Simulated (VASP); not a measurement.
# Zr (P6_3/mmc) in VASP: single point with LDA

Aim: the single point of Zr with LDA.

Everything below comes from runs of VASP 6.6.1. Logs are shortened: lines on timing, memory, paths and dates and some standing lists are left out, and cuts for length are marked.

**1. The cell of the first run**

The structure is hexagonal, space group P6_3/mmc (No. 194). Conventional cell: a = 3.143 Å, b = 3.143 Å, c = 5.092 Å, α = 90.00°, β = 90.00°, γ = 120.00°. Zr (site symmetry -6m2) has 12 Zr at 3.13 to 3.14 Å within 4.1 Å.

**2. Single point, LDA**

File INCAR:

```
SYSTEM = Zr
PREC = Accurate
ENCUT = 500
EDIFF = 1E-6
ISMEAR = 0
SIGMA = 0.1
LREAL = .FALSE.
LASPH = .TRUE.
NELM = 120
ALGO = Normal
ISIF = 2
LWAVE = .FALSE.
LCHARG = .TRUE.
LELF = .TRUE.
LVHAR = .TRUE.
NBANDS = 19
GGA_COMPAT = .FALSE.
```

File KPOINTS:

```
Automatic mesh
0
G
  15 15 8
  0 0 0
```

File POSCAR:

```
Zr
1.0
    3.1433764730      0.0000000000      0.0000000000
   -1.5716882365      2.7222438792      0.0000000000
    0.0000000000      0.0000000000      5.0918254659
Zr
2
Direct
    0.3333333333      0.6666666667      0.2500000000
    0.6666666667      0.3333333333      0.7500000000
```

Potentials or basis: VASP PAW LDA potentials, release 64 (Zr_sv).

Run with:

```bash
cat potpaw_LDA.64/Zr_sv/POTCAR > POTCAR
mpirun -np 1 vasp_std > vasp.out
```

OUTCAR:

```text
SYSTEM = Zr
   PREC = Accurate
   ENCUT = 500
   EDIFF = 1E-6
   ISMEAR = 0
   LREAL = .FALSE.
   LASPH = .TRUE.
   NELM = 120
   ISIF = 2

 ion  position               nearest neighbor table
   1  0.333  0.667  0.250-   2 3.13   2 3.13   2 3.13   2 3.13   2 3.13   2 3.13
   2  0.667  0.333  0.750-   1 3.13   1 3.13   1 3.13   1 3.13   1 3.13   1 3.13

  LATTYP: Found a hexagonal cell.
 ALAT       =     3.1433764730
 C/A-ratio  =     1.6198586169

  Lattice vectors:

 A1 = (   3.1433764730,   0.0000000000,   0.0000000000)
 A2 = (  -1.5716882365,   2.7222438792,   0.0000000000)
 A3 = (   0.0000000000,   0.0000000000,   5.0918254659)

Analysis of symmetry for initial positions (statically):
=====================================================================
 Subroutine PRICEL returns:
 Original cell was already a primitive cell.

 Routine SETGRP: Setting up the symmetry group for a
 hexagonal supercell.

 Subroutine GETGRP returns: Found 24 space group operations
 (whereof 12 operations were pure point group operations)
 out of a pool of 24 trial point group operations.

The static configuration has the point symmetry D_3d.
 The point group associated with its full space group is D_6h.

Analysis of symmetry for dynamics (positions and initial velocities):
=====================================================================
 Subroutine PRICEL returns:
 Original cell was already a primitive cell.

 Routine SETGRP: Setting up the symmetry group for a
 hexagonal supercell.

 Subroutine GETGRP returns: Found 24 space group operations
 (whereof 12 operations were pure point group operations)
 out of a pool of 24 trial point group operations.

The dynamic configuration has the point symmetry D_3d.
 The point group associated with its full space group is D_6h.

 Subroutine INISYM returns: Found 24 space group operations
 (whereof 12 operations are pure point group operations),
 and found     1 'primitive' translations

----------------------------------------------------------------------------------------

                                     Primitive cell

  volume of cell :      43.5709

  direct lattice vectors                    reciprocal lattice vectors
     3.143376473  0.000000000  0.000000000     0.318129250  0.183672008  0.000000000
    -1.571688237  2.722243879  0.000000000     0.000000000  0.367344016  0.000000000
     0.000000000  0.000000000  5.091825466     0.000000000  0.000000000  0.196393220

  length of vectors
     3.143376473  3.143376473  5.091825466     0.367344016  0.367344016  0.196393220

  position of ions in fractional coordinates (direct lattice)
     0.333333333  0.666666667  0.250000000
     0.666666667  0.333333333  0.750000000

  ion indices of the primitive-cell ions
   primitive index   ion index
                 1           1
                 2           2

----------------------------------------------------------------------------------------

 KPOINTS: Automatic mesh

Automatic generation of k-mesh.
 Grid dimensions read from file:
 generate k-points for:   15   15    8

 Generating k-lattice:

  Cartesian coordinates                     Fractional coordinates (reciprocal lattice)
     0.021208617  0.012244801  0.000000000     0.066666667  0.000000000  0.000000000
     0.000000000  0.024489601  0.000000000     0.000000000  0.066666667  0.000000000
     0.000000000  0.000000000  0.024549153     0.000000000  0.000000000  0.125000000

  Length of vectors
     0.024489601  0.024489601  0.024549153

  Shift w.r.t. Gamma in fractional coordinates (k-lattice)
     0.000000000  0.000000000  0.000000000

 Subroutine IBZKPT returns following result:
 ===========================================

 Found    135 irreducible k-points:

 Following reciprocal coordinates:
            Coordinates               Weight
  0.000000  0.000000  0.000000      1.000000
  0.066667  0.000000  0.000000      6.000000
  0.133333  0.000000  0.000000      6.000000
  0.200000  0.000000  0.000000      6.000000
  0.266667  0.000000  0.000000      6.000000
  0.333333  0.000000  0.000000      6.000000
[... 16 lines left out ...]
  0.333333  0.200000  0.000000     12.000000
  0.400000  0.200000  0.000000      6.000000
 [... further k-points ...]
   k-points           NKPTS =    135   k-points in BZ     NKDIM =    135   number of bands    NBANDS=     19
   number of dos      NEDOS =    301   number of ions     NIONS =      2
   total plane-waves  NPLWV =  23040
   dimension x,y,z NGX =    24 NGY =   24 NGZ =   40
   dimension x,y,z NGXF=    48 NGYF=   48 NGZF=   80
   ions per type =               2
   NGX,Y,Z   is equivalent  to a cutoff of  12.69, 12.69, 13.06 a.u.
   NGXF,Y,Z  is equivalent  to a cutoff of  25.39, 25.39, 26.12 a.u.
 SYSTEM =  Zr
   PREC   = accura    normal or accurate (medium, high low for compatibility)
   ISTART =      0    job   : 0-new  1-cont  2-samecut
   ICHARG =      2    charge: 1-file 2-atom 10-const
   ISPIN  =      1    spin polarized calculation?
   LNONCOLLINEAR =      F non collinear calculations
   LSORBIT =      F    spin-orbit coupling
   LASPH  =      T    aspherical Exc in radial PAW
   ENCUT  =  500.0 eV  36.75 Ry    6.06 a.u.   5.73  5.73  9.28*2*pi/ulx,y,z
   NELM   =    120;   NELMIN=  2; NELMDL= -5     # of ELM steps
   EDIFF  = 0.1E-05   stopping-criterion for ELM
   LREAL  =      F    real-space projection
   EDIFFG = 0.1E-04   stopping-criterion for IOM
   NSW    =      0    number of steps for IOM
   IBRION =     -1    ionic relax: 0-MD 1-quasi-New 2-CG
   NFREE  =      0    steps in history (QN), initial steepest desc. (CG)
   ISIF   =      2    stress and relaxation
   ISYM   =      2    0-nonsym 1-usesym 2-fastsym
   POTIM  = 0.5000    time-step for ionic-motion
   TEBEG  =    0.0;   TEEND  =   0.0 temperature during run
   PSTRESS=    0.0 pullay stress
   NELECT =      24.0000    total number of electrons
   NUPDOWN=      -1.0000    fix difference up-down
   EMIN   =  10.00;   EMAX   =-10.00  energy-range for DOS
   EFERMI =   0.00;   METHOD = LEGACY
   ISMEAR =     0;   SIGMA  =   0.10  broadening in eV -4-tet -1-fermi 0-gaus
   EFERMI_NEDOS =   21; number of points for ismear=-14 and -15
   IALGO  =     38    algorithm
   IMIX   =      4    mixing-type and parameters
     AMIX     =   0.40;   BMIX     =  1.00
     AMIX_MAG =   1.60;   BMIX_MAG =  1.00
  volume/ion in A,a.u.               =      21.79       147.02
  Fermi-wavevector in a.u.,A,eV,Ry     =   1.341981  2.535976 24.502898  1.800912
  Thomas-Fermi vector in A             =   2.470171
   LORBIT       =      0    0 simple, 1 ext, 2 COOP (PROOUT), +10 PAW based schemes
   GGA     = CA    functional components
   LHFCALC =     F    Hartree Fock is set to
   AEXX    =    0.0000 exact exchange contribution
   IVDW    =     0    specifies the selected vdW correction
   LEPSILON=     F    determine dielectric tensor
   LRPA    =     F    only Hartree local field effects (RPA)
 non-spin polarized calculation
 Gauss-broadening in eV      SIGMA  =   0.10
  energy-cutoff  :      500.00
  volume of cell :       43.57
 maximum number of plane-waves:      1128
 NGX is ok and might be reduce to    24

 number of electron      23.9999999 magnetization

 Free energy of the ion-electron system (eV)
  ---------------------------------------------------
  ext. energy  EPLUGINS =         0.00000000
  ---------------------------------------------------
  free energy    TOTEN  =       -18.58957727 eV

  energy without entropy =      -18.57892373  energy(sigma->0) =      -18.58425050

 E-fermi :   9.5651     XC(G=0): -11.5998

 val. band max:        9.5624339814   @ k =   0.0667   0.0667   0.3750
 cond. band min:       9.5712003833   @ k =   0.4667   0.0000   0.0000
 fundamental gap:      0.0087664019
 Fermi energy:         9.5650867523

 k-point     1 :       0.0000    0.0000    0.0000
  band No.  band energies     occupation
      1     -38.8851      2.00000
      2     -38.6895      2.00000
      3     -17.6675      2.00000
      4     -16.5832      2.00000
      5     -16.5832      2.00000
      6     -16.4447      2.00000
[... 11 lines left out ...]
     18      11.8977      0.00000
     19      14.3064      0.00000

 k-point     2 :       0.0667    0.0000    0.0000
  band No.  band energies     occupation
      1     -38.8781      2.00000
      2     -38.6862      2.00000
      3     -17.6505      2.00000
      4     -16.6238      2.00000
      5     -16.5961      2.00000
      6     -16.4643      2.00000
[... 11 lines left out ...]
     18      11.7743      0.00000
     19      14.3968      0.00000

 k-point     3 :       0.1333    0.0000    0.0000
  band No.  band energies     occupation
      1     -38.8579      2.00000
      2     -38.6770      2.00000
      3     -17.6010      2.00000
      4     -16.7383      2.00000
      5     -16.6315      2.00000
      6     -16.5805      2.00000
[... 11 lines left out ...]
     18      11.6139      0.00000
     19      14.6022      0.00000

 k-point     4 :       0.2000    0.0000    0.0000
  band No.  band energies     occupation
      1     -38.8274      2.00000
      2     -38.6641      2.00000
      3     -17.5233      2.00000
      4     -16.9063      2.00000
      5     -16.7457      2.00000
      6     -16.6816      2.00000
[... 407 lines left out ...]
     18      14.6866      0.00000
     19      15.6004      0.00000

 k-point    23 :       0.3333    0.2000    0.0000
  band No.  band energies     occupation
      1     -38.6871      2.00000
      2     -38.6343      2.00000
      3     -17.3786      2.00000
      4     -17.2116      2.00000
      5     -17.0905      2.00000
      6     -16.9887      2.00000
[... 11 lines left out ...]
     18      14.6563      0.00000
     19      16.3736      0.00000

 k-point    24 :       0.4000    0.2000    0.0000
  band No.  band energies     occupation
      1     -38.6762      2.00000
      2     -38.6365      2.00000
      3     -17.4059      2.00000
      4     -17.2078      2.00000
      5     -17.0450      2.00000
      6     -17.0261      2.00000
[... 11 lines left out ...]
     18      14.6383      0.00000
     19      16.5874      0.00000

 [... further k-points ...]

------------------------ aborting loop because EDIFF is reached ----------------------------------------

  FORCE on cell =-STRESS in cart. coord.  units (eV):
  Direction    XX          YY          ZZ          XY          YZ          ZX
  --------------------------------------------------------------------------------------
  -------------------------------------------------------------------------------------
  Total        0.0105798      0.0105798      0.0327406      0.0000000      0.0000000      0.0000000
  in kB        0.3890367      0.3890367      1.2039265      0.0000000      0.0000000      0.0000000
  external PRESSURE =       0.6606666 kB  Pullay stress =       0.0000000 kB

 VOLUME and BASIS-vectors are now :
 -----------------------------------------------------------------------------
  energy-cutoff  :      500.00
  volume of cell :       43.57
      direct lattice vectors                 reciprocal lattice vectors
     3.143376473  0.000000000  0.000000000     0.318129250  0.183672008  0.000000000
    -1.571688237  2.722243879  0.000000000     0.000000000  0.367344016  0.000000000
     0.000000000  0.000000000  5.091825466     0.000000000  0.000000000  0.196393220

 POSITION                                       TOTAL-FORCE (eV/Angst)
 -----------------------------------------------------------------------------------
     -0.00000      1.81483      1.27296         0.000000     -0.000000      0.000000
      1.57169      0.90741      3.81887        -0.000000      0.000000      0.000000
 -----------------------------------------------------------------------------------
    total drift:                               -0.000000      0.000000     -0.000000

  FREE ENERGIE OF THE ION-ELECTRON SYSTEM (eV)
  ---------------------------------------------------
  free  energy   TOTEN  =       -18.5895772651 eV

  energy  without entropy=      -18.5789237291  energy(sigma->0) =      -18.58425050
```

Wall time 54 s (1 thread of Intel Xeon (Emerald Rapids), shared host); peak memory 0.2 GiB.

What came out:

- Free energy: -18.5896 eV
- Pressure: 0.1 GPa
- Band gap on the k mesh: zero (bands 12 and 13 overlap by 1.35 eV)

Stress tensor (GPa, compression positive):
```
0.04 0.00 0.00
0.00 0.04 0.00
0.00 0.00 0.12
```

Levels at points of the mesh, in eV from the Fermi level:
```csv
k point,band 10,band 11,band 12,band 13,band 14,band 15
"(0.00, 0.00, 0.00)",-3.23,0.84,0.86,0.86,1.38,1.57
"(0.00, 0.00, 0.50)",-4.00,-0.05,-0.05,0.78,0.78,0.78
```
